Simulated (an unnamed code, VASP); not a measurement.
**Mn in VASP and in the unnamed code**

```xyz
1
Lattice="-1.5405 1.5405 1.5405 1.5405 -1.5405 1.5405 1.5405 1.5405 -1.5405" Properties=species:S:1:pos:R:3 pbc="T T T"
Mn    0.0000    0.0000    0.0000
```

Alike in both runs: task electric field gradients; functional PBE; k mesh 19 × 19 × 19; occupations fermi-dirac, width 0.03 eV; collinear spin.

|  | VASP | unnamed code |
| --- | --- | --- |
| version | VASP 6.6.1 | unnamed code |
| potentials or method | VASP PAW PBE potentials, release 64 (Mn_pv) | PAW with the unnamed code's default frozen-core files, scalar-relativistic |
| plane-wave cutoff (eV) | 520 | 420 |
| valence electrons in the cell | 13 | 15 |

```csv
,VASP,unnamed code,unnamed code less VASP
pressure (GPa),-15.3,-17.0,-1.68
net moment per atom (μB),2.79,2.70,-0.089
size of the moment on the site where the two differ most (μB),2.73,2.66,-0.078
```

Site moments also hang on the region over which each program counts them. The functional is the same, so the differences come from potentials, cutoffs and numerics. VASP's potentials hold 13 valence electrons a cell and the unnamed code's 15, so a difference there can come from the potentials and not from the codes.
